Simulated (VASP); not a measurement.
# H4C16Cl3 in VASP: notebook

H4C16Cl3 is run at these levels: PBE; tasks: single point.

All numbers are computed with VASP 6.6.1; they aren't measurements. Logs are shortened: lines on timing, memory, paths and dates and some standing lists are left out, and cuts for length are marked.

## 1. The cell of the first run

The cell holds a slab with vacuum, 23 atoms: a = 5.049 Å, b = 5.049 Å, c = 18.486 Å, α = 90.00°, β = 90.00°, γ = 60.00°.

## 2. Single point, PBE

File INCAR:

```
SYSTEM = H4C16Cl3
  PREC = Accurate
  ENCUT = 520
  EDIFF = 1E-6
  ISMEAR = -1
  SIGMA = 0.02
  LREAL = .FALSE.
  LASPH = .TRUE.
  NELM = 120
  ALGO = Normal
  ISIF = 2
  LWAVE = .FALSE.
  LCHARG = .TRUE.
  GGA = PE
  LELF = .TRUE.
  LVHAR = .TRUE.
  NBANDS = 62
  GGA_COMPAT = .FALSE.
  NELMDL = -8
```

File KPOINTS:

```
Automatic mesh
0
G
  3 3 1
  0 0 0
```

File POSCAR:

```
H4C16Cl3
1.0
    5.0487420000      0.0000000000      0.0000000000
    2.5243710000      4.3723390000      0.0000000000
    0.0000000000      0.0000000000     18.4864260000
H C Cl
4 16 3
Direct
    0.1666721879      0.1666613682      0.0540937442
    0.6666779319      0.1666613682      0.0540937442
    0.1666715721      0.6666683439      0.0540937442
    0.6666575092      0.6666683439      0.0540937442
    0.1666721879      0.1666613682      0.1135968629
    0.6666779319      0.1666613682      0.1135968629
    0.1666715721      0.6666683439      0.1135968629
    0.6666575092      0.6666683439      0.1135968629
   -0.1666613682      0.3333227364      0.1414713693
    0.3333443758      0.3333227364      0.1414713693
   -0.1666619840      0.8333297121      0.1414713693
    0.3333437600      0.8333297121      0.1414713693
   -0.1841828228      0.3599675140      0.2226931263
    0.3364062805      0.3409845394      0.2287516257
   -0.1835695854      0.8583506448      0.2191283486
    0.3055509195      0.8434387178      0.2341501813
   -0.0323495619      0.0296408856      0.2393810464
    0.5015870839      0.0210413694      0.2480739111
    0.0066032777      0.5375841169      0.2522391294
    0.5045597207      0.5068225497      0.2608075785
    0.3251020058      0.0502477049      0.3736687665
   -0.0303173552      0.6811457209      0.3403740669
    0.6311411323      0.4100551215      0.3475739443
```

Potentials or basis: VASP PAW PBE potentials, release 64 (H, C, Cl).

Run with:

```
$ cat potpaw_PBE.64/H/POTCAR potpaw_PBE.64/C/POTCAR potpaw_PBE.64/Cl/POTCAR > POTCAR
$ mpirun -np 1 vasp_std > vasp.out
```

OUTCAR:

```text
SYSTEM = H4C16Cl3
   PREC = Accurate
   ENCUT = 520
   EDIFF = 1E-6
   ISMEAR = -1
   LREAL = .FALSE.
   LASPH = .TRUE.
   NELM = 120
   ISIF = 2
   GGA = PE
   NELMDL = -8

 ion  position               nearest neighbor table
   1  0.167  0.167  0.054-   5 1.10
   2  0.667  0.167  0.054-   6 1.10
   3  0.167  0.667  0.054-   7 1.10
   4  0.667  0.667  0.054-   8 1.10
   5  0.167  0.167  0.114-   1 1.10  12 1.55   9 1.55  10 1.55
   6  0.667  0.167  0.114-   2 1.10   9 1.55  11 1.55  10 1.55
   7  0.167  0.667  0.114-   3 1.10  11 1.55  12 1.55  10 1.55
   8  0.667  0.667  0.114-   4 1.10  12 1.55  11 1.55   9 1.55
   9  0.833  0.333  0.141-  13 1.51   6 1.55   5 1.55   8 1.55
  10  0.333  0.333  0.141-   6 1.55   5 1.55   7 1.55  14 1.61
  11  0.833  0.833  0.141-  15 1.44   6 1.55   7 1.55   8 1.55
  12  0.333  0.833  0.141-   8 1.55   5 1.55   7 1.55  16 1.72
  13  0.816  0.360  0.223-  17 1.48   9 1.51  20 1.53  19 1.70
  14  0.336  0.341  0.229-  18 1.44  19 1.51  20 1.58  10 1.61
  15  0.816  0.858  0.219-  11 1.44  17 1.46  18 1.48  19 1.54
  16  0.306  0.843  0.234-  17 1.48  20 1.56  18 1.65  12 1.72
  17  0.968  0.030  0.239-  15 1.46  13 1.48  16 1.48
  18  0.502  0.021  0.248-  14 1.44  15 1.48  16 1.65
  19  0.007  0.538  0.252-  14 1.51  15 1.54  13 1.70  22 1.75
  20  0.505  0.507  0.261-  13 1.53  16 1.56  14 1.58  23 1.71
  21  0.325  0.050  0.374-
  22  0.970  0.681  0.340-  19 1.75
  23  0.631  0.410  0.348-  20 1.71

  LATTYP: Found a hexagonal cell.
 ALAT       =     5.0487421480
 C/A-ratio  =     3.6615904434

  Lattice vectors:

 A1 = (  -2.5243710000,  -4.3723390000,   0.0000000000)
 A2 = (   5.0487420000,   0.0000000000,   0.0000000000)
 A3 = (   0.0000000000,   0.0000000000,  18.4864260000)

Analysis of symmetry for initial positions (statically):
=====================================================================
 Subroutine PRICEL returns:
 Original cell was already a primitive cell.

 Routine SETGRP: Setting up the symmetry group for a
 hexagonal supercell.

 Subroutine GETGRP returns: Found  1 space group operations
 (whereof  1 operations were pure point group operations)
 out of a pool of 24 trial point group operations.

The static configuration has the point symmetry C_1 .

Analysis of symmetry for dynamics (positions and initial velocities):
=====================================================================
 Subroutine PRICEL returns:
 Original cell was already a primitive cell.

[... 134 lines left out ...]
   NFREE  =      0    steps in history (QN), initial steepest desc. (CG)
   ISIF   =      2    stress and relaxation
   ISYM   =      2    0-nonsym 1-usesym 2-fastsym
   POTIM  = 0.5000    time-step for ionic-motion
   TEBEG  =    0.0;   TEEND  =   0.0 temperature during run
   PSTRESS=    0.0 pullay stress
   NELECT =      89.0000    total number of electrons
   NUPDOWN=      -1.0000    fix difference up-down
   EMIN   =  10.00;   EMAX   =-10.00  energy-range for DOS
   EFERMI =   0.00;   METHOD = LEGACY
   ISMEAR =    -1;   SIGMA  =   0.02  broadening in eV -4-tet -1-fermi 0-gaus
   EFERMI_NEDOS =   21; number of points for ismear=-14 and -15
   IALGO  =     38    algorithm
   IMIX   =      4    mixing-type and parameters
     AMIX     =   0.40;   BMIX     =  1.00
     AMIX_MAG =   1.60;   BMIX_MAG =  1.00
  volume/ion in A,a.u.               =      17.74       119.73
  Fermi-wavevector in a.u.,A,eV,Ry     =   0.985420  1.862174 13.211981  0.971053
  Thomas-Fermi vector in A             =   2.116726
   LORBIT       =      0    0 simple, 1 ext, 2 COOP (PROOUT), +10 PAW based schemes
   GGA     = PE    functional components
   LHFCALC =     F    Hartree Fock is set to
   AEXX    =    0.0000 exact exchange contribution
   IVDW    =     0    specifies the selected vdW correction
   LEPSILON=     F    determine dielectric tensor
   LRPA    =     F    only Hartree local field effects (RPA)
 non-spin polarized calculation
  energy-cutoff  :      520.00
  volume of cell :      408.08
 maximum number of plane-waves:     11049
 NGX is ok and might be reduce to    40
   NGX = 19   NGY = 19   NGZ = 69

 number of electron      89.0000004 magnetization

 Free energy of the ion-electron system (eV)
  ---------------------------------------------------
  ext. energy  EPLUGINS =         0.00000000
  ---------------------------------------------------
  free energy    TOTEN  =      -157.64961487 eV

  energy without entropy =     -157.63425098  energy(sigma->0) =     -157.64193293

 E-fermi :   0.9133     XC(G=0):  -5.3591

 val. band max:        0.8684015393   @ k =   0.0000   0.0000   0.0000
 cond. band min:       0.9215926198   @ k =   0.0000   0.3333   0.0000
 fundamental gap:      0.0531910805
 Fermi energy:         0.9132740064

 k-point     1 :       0.0000    0.0000    0.0000
  band No.  band energies     occupation
      1     -21.0636      2.00000
      2     -18.7978      2.00000
      3     -17.0099      2.00000
      4     -16.3821      2.00000
      5     -15.8064      2.00000
      6     -15.5970      2.00000
[... 284 lines left out ...]
     55       6.8493      0.00000
     56       7.0460      0.00000
 [bands above 56 left out]

------------------------ aborting loop because EDIFF is reached ----------------------------------------

  FORCE on cell =-STRESS in cart. coord.  units (eV):
  Direction    XX          YY          ZZ          XY          YZ          ZX
  --------------------------------------------------------------------------------------
  -------------------------------------------------------------------------------------
  Total       11.5427315     10.4452423      9.1346155      0.4686937     -6.8085190     -3.1429849
  in kB       45.3178414     41.0089965     35.8633531      1.8401351    -26.7308810    -12.3396519
  external PRESSURE =      40.7300637 kB  Pullay stress =       0.0000000 kB

 VOLUME and BASIS-vectors are now :
 -----------------------------------------------------------------------------
  energy-cutoff  :      520.00
  volume of cell :      408.08
      direct lattice vectors                 reciprocal lattice vectors
     5.048742000  0.000000000  0.000000000     0.198069143 -0.114355268  0.000000000
     2.524371000  4.372339000  0.000000000     0.000000000  0.228710537  0.000000000
     0.000000000  0.000000000 18.486426000     0.000000000  0.000000000  0.054093744

 POSITION                                       TOTAL-FORCE (eV/Angst)
 -----------------------------------------------------------------------------------
      1.26220      0.72870      1.00000         0.017890      0.024214     -0.114956
      3.78660      0.72870      1.00000         0.022712      0.100731     -0.160170
      2.52440      2.91490      1.00000        -0.046642      0.017337     -0.168764
      5.04870      2.91490      1.00000        -0.057414      0.107272     -0.249350
      1.26220      0.72870      2.10000         0.036261     -0.137057      1.812328
      3.78660      0.72870      2.10000        -0.171542      0.078450      0.473758
[... 15 lines left out ...]
      6.61514      2.97820      6.29230         0.760353     -0.581325      0.990994
      4.22160      1.79290      6.42540        -1.209974     -0.333951      1.415622
 -----------------------------------------------------------------------------------
    total drift:                                0.000172     -0.000173      0.000674

  FREE ENERGIE OF THE ION-ELECTRON SYSTEM (eV)
  ---------------------------------------------------
  free  energy   TOTEN  =      -157.6496148713 eV

  energy  without entropy=     -157.6342509803  energy(sigma->0) =     -157.64193293
```

OSZICAR:

```text
N       E                     dE             d eps       ncg     rms          rms(c)
DAV:   1     0.686427017562E+03    0.68643E+03   -0.39237E+04   620   0.121E+03
DAV:   2    -0.775065633796E+02   -0.76393E+03   -0.73143E+03   864   0.284E+02
DAV:   3    -0.163508704483E+03   -0.86002E+02   -0.85122E+02   728   0.985E+01
[... 22 lines left out ...]
DAV:  26    -0.157649599703E+03   -0.20134E-04   -0.82157E-07   512   0.202E-03    0.413E-04
DAV:  27    -0.157649610177E+03   -0.10474E-04   -0.51054E-07   484   0.135E-03    0.279E-04
DAV:  28    -0.157649612524E+03   -0.23466E-05   -0.72385E-08   528   0.629E-04    0.200E-04
DAV:  29    -0.157649614754E+03   -0.22301E-05   -0.14395E-07   476   0.655E-04    0.100E-04
DAV:  30    -0.157649614871E+03   -0.11742E-06   -0.10362E-08   536   0.282E-04
   1 F= -.15764961E+03 E0= -.15764193E+03  d E =-.153639E-01
```

Wall time 8.9 min (1 thread of AMD EPYC 7R13, shared host); peak memory 0.53 GiB.

What came out:

```
Free energy            : -157.6496 eV
Largest force          : 5.502 eV/Å
Band gap on the k mesh : zero (an odd number of electrons rules out a gap without spin polarisation)
```

Forces in eV/Å, atoms in the order of the input:
```
H    0.018  0.024 -0.115
H    0.023  0.101 -0.160
H   -0.047  0.017 -0.169
H   -0.057  0.107 -0.249
C    0.036 -0.137  1.812
C   -0.172  0.078  0.474
C    0.158 -0.015  1.149
C   -0.138  0.106  0.548
C   -0.018  1.663 -2.081
C    0.626  0.625 -0.583
C   -0.683  0.455 -4.314
C   -0.205 -0.337 -0.363
C    1.830 -0.594  1.916
C    0.072  1.375 -0.287
C    0.925 -1.154  2.104
C    3.553  1.839 -1.476
C    2.671 -0.971  2.117
C   -5.098 -1.966  0.649
C   -2.688 -0.817 -0.549
C   -0.233  0.340 -3.175
Cl  -0.126  0.177  0.344
Cl   0.760 -0.581  0.991
Cl  -1.210 -0.334  1.416
```

Caveat: the k points lie up to 0.48 Å⁻¹ apart, too coarse for converged energies and pressures of a metal; the atoms stand as in a frame of molecular dynamics; an odd number of electrons without spin polarisation forces a metal; a magnetic or distorted state may lie lower.

## 3. Single point, PBE

INCAR, as its differences from that of step 2:

```diff
@@ -12,6 +12,4 @@
   LWAVE = .FALSE.
-  LCHARG = .TRUE.
+  LCHARG = .FALSE.
   GGA = PE
-  LELF = .TRUE.
-  LVHAR = .TRUE.
   NBANDS = 62
```

File KPOINTS:

```
regular mesh
0
G
  3 3 1
  0 0 0
```

File POSCAR:

```
H4C16Cl3
1.0
    5.0487420000      0.0000000000      0.0000000000
    2.5243710000      4.3723390000      0.0000000000
    0.0000000000      0.0000000000     18.4864260000
H C Cl
4 16 3
Direct
    0.1666721879      0.1666613682      0.0540937442
    0.6666779319      0.1666613682      0.0540937442
    0.1666715721      0.6666683439      0.0540937442
    0.6666575092      0.6666683439      0.0540937442
    0.1666721879      0.1666613682      0.1135968629
    0.6666779319      0.1666613682      0.1135968629
    0.1666715721      0.6666683439      0.1135968629
    0.6666575092      0.6666683439      0.1135968629
   -0.1666613682      0.3333227364      0.1414713693
    0.3333443758      0.3333227364      0.1414713693
   -0.1666619840      0.8333297121      0.1414713693
    0.3333437600      0.8333297121      0.1414713693
   -0.1496019111      0.3261412256      0.2306827723
    0.3301949153      0.3316988916      0.2290491412
   -0.1651854968      0.8350907832      0.2217356670
    0.3365524644      0.8416090335      0.2359839593
    0.0157761285     -0.0162613192      0.2480252267
    0.5115664882     -0.0092170346      0.2494154360
    0.0165887982      0.4846147565      0.2520173451
    0.5000802663      0.4925281411      0.2548789041
    0.2561342004      0.0320652173      0.3696387825
   -0.0308043658      0.5890668587      0.3460647288
    0.5219262314      0.4171451482      0.3618492834
```

Potentials or basis: VASP PAW PBE potentials, release 64 (H, C, Cl).

Run with:

```
$ cat potpaw_PBE.64/H/POTCAR potpaw_PBE.64/C/POTCAR potpaw_PBE.64/Cl/POTCAR > POTCAR
$ mpirun -np 1 vasp_std > vasp.out
```

OUTCAR:

```text
SYSTEM = H4C16Cl3
   PREC = Accurate
   ENCUT = 520
   EDIFF = 1E-6
   ISMEAR = -1
   LREAL = .FALSE.
   LASPH = .TRUE.
   NELM = 120
   ISIF = 2
   GGA = PE
   NELMDL = -8

 ion  position               nearest neighbor table
   1  0.167  0.167  0.054-   5 1.10
   2  0.667  0.167  0.054-   6 1.10
   3  0.167  0.667  0.054-   7 1.10
   4  0.667  0.667  0.054-   8 1.10
   5  0.167  0.167  0.114-   1 1.10  12 1.55   9 1.55  10 1.55
   6  0.667  0.167  0.114-   2 1.10   9 1.55  11 1.55  10 1.55
   7  0.167  0.667  0.114-   3 1.10  11 1.55  12 1.55  10 1.55
   8  0.667  0.667  0.114-   4 1.10  12 1.55  11 1.55   9 1.55
   9  0.833  0.333  0.141-   6 1.55   5 1.55   8 1.55  13 1.65
  10  0.333  0.333  0.141-   6 1.55   5 1.55   7 1.55  14 1.62
  11  0.833  0.833  0.141-  15 1.48   6 1.55   7 1.55   8 1.55
  12  0.333  0.833  0.141-   8 1.55   5 1.55   7 1.55  16 1.75
  13  0.850  0.326  0.231-  19 1.47  17 1.53  20 1.60   9 1.65
  14  0.330  0.332  0.229-  19 1.44  20 1.52  18 1.54  10 1.62
  15  0.835  0.835  0.222-  11 1.48  18 1.50  17 1.52  19 1.63
  16  0.337  0.842  0.236-  17 1.42  18 1.44  20 1.57  12 1.75
  17  0.016  0.984  0.248-  16 1.42  15 1.52  13 1.53
[... 221 lines left out ...]
  band No.  band energies     occupation
      1     -20.6766      2.00000
      2     -18.5073      2.00000
      3     -16.4575      2.00000
      4     -15.6909      2.00000
      5     -15.4907      2.00000
      6     -15.2511      2.00000
[... 284 lines left out ...]
     55       7.0426      0.00000
     56       7.0805      0.00000
 [bands above 56 left out]

------------------------ aborting loop because EDIFF is reached ----------------------------------------

  FORCE on cell =-STRESS in cart. coord.  units (eV):
  Direction    XX          YY          ZZ          XY          YZ          ZX
  --------------------------------------------------------------------------------------
  -------------------------------------------------------------------------------------
  Total       13.5873996     10.0966779     -2.5627389     -1.5092219      2.7111259     -0.8822530
  in kB       53.3453991     39.6404999    -10.0615523     -5.9253460     10.6441332     -3.4638078
  external PRESSURE =      27.6414489 kB  Pullay stress =       0.0000000 kB

 VOLUME and BASIS-vectors are now :
 -----------------------------------------------------------------------------
  energy-cutoff  :      520.00
  volume of cell :      408.08
      direct lattice vectors                 reciprocal lattice vectors
     5.048742000  0.000000000  0.000000000     0.198069143 -0.114355268  0.000000000
     2.524371000  4.372339000  0.000000000     0.000000000  0.228710537  0.000000000
     0.000000000  0.000000000 18.486426000     0.000000000  0.000000000  0.054093744

 POSITION                                       TOTAL-FORCE (eV/Angst)
 -----------------------------------------------------------------------------------
      1.26220      0.72870      1.00000         0.020618     -0.040751     -0.153965
      3.78660      0.72870      1.00000         0.007305      0.060822     -0.154445
      2.52440      2.91490      1.00000         0.084449      0.001158     -0.181154
      5.04870      2.91490      1.00000        -0.051667     -0.005695     -0.200706
      1.26220      0.72870      2.10000        -0.020761     -0.059877      1.651809
      3.78660      0.72870      2.10000         0.026698      0.087762      1.414374
[... 15 lines left out ...]
      6.38024      2.57560      6.39750        -1.577912      2.331104     -0.354127
      3.68810      1.82390      6.68930         2.091405     -0.900310     -1.388319
 -----------------------------------------------------------------------------------
    total drift:                                0.000076      0.000252      0.000509

  FREE ENERGIE OF THE ION-ELECTRON SYSTEM (eV)
  ---------------------------------------------------
  free  energy   TOTEN  =      -157.9523013552 eV

  energy  without entropy=     -157.9389788378  energy(sigma->0) =     -157.94564010
```

stdout:

```text
POSCAR found type information on POSCAR H C Cl
 POSCAR found :  3 types and      23 ions
 scaLAPACK will be used
 -----------------------------------------------------------------------------
|                                                                             |
|                                                                             |
|     You have a (more or less) 'large supercell' and for larger cells it     |
|     might be more efficient to use real-space projection operators.         |
|     Therefore, try LREAL= Auto in the INCAR file.                           |
|     Mind: For very accurate calculation, you might also keep the            |
|     reciprocal projection scheme (i.e. LREAL=.FALSE.).                      |
|                                                                             |
 -----------------------------------------------------------------------------

 LDA part: xc-table for (Slater+PW92), standard interpolation
 POSCAR, INCAR and KPOINTS ok, starting setup
 FFT: planning ... GRIDC
 FFT: planning ... GRID_SOFT
 FFT: planning ... GRID
 WAVECAR not read
 entering main loop
```

Wall time 10 min (1 thread of AMD EPYC 7R13, shared host); peak memory 0.53 GiB.

Results:

```yaml
Free_energy: -157.9523 eV
Largest_force: 4.263 eV/Å
Band_gap_on_the_k_mesh: zero (an odd number of electrons rules out a gap without spin polarisation)
```

Forces in eV/Å, atoms in the order of the input:
```
H    0.021 -0.041 -0.154
H    0.007  0.061 -0.154
H    0.084  0.001 -0.181
H   -0.052 -0.006 -0.201
C   -0.021 -0.060  1.652
C    0.027  0.088  1.414
C    0.084  0.004  1.291
C   -0.069 -0.031  1.324
C    0.280  0.184 -0.351
C   -0.020  0.230 -0.643
C    0.016 -0.160 -2.607
C    0.212 -0.150 -0.808
C   -2.940 -1.132 -1.092
C    2.753 -1.962 -1.199
C    0.697 -1.447  2.092
C   -0.219 -3.194 -2.365
C   -1.173  2.248  0.179
C    0.120  1.006 -0.166
C   -1.590  3.859  0.865
C    1.707  0.022  1.160
Cl  -0.437 -0.951  1.686
Cl  -1.578  2.331 -0.354
Cl   2.091 -0.900 -1.388
```

Caveat: the k points lie up to 0.48 Å⁻¹ apart, too coarse for converged energies and pressures of a metal; the atoms stand as in a frame of molecular dynamics; an odd number of electrons without spin polarisation forces a metal; a magnetic or distorted state may lie lower.
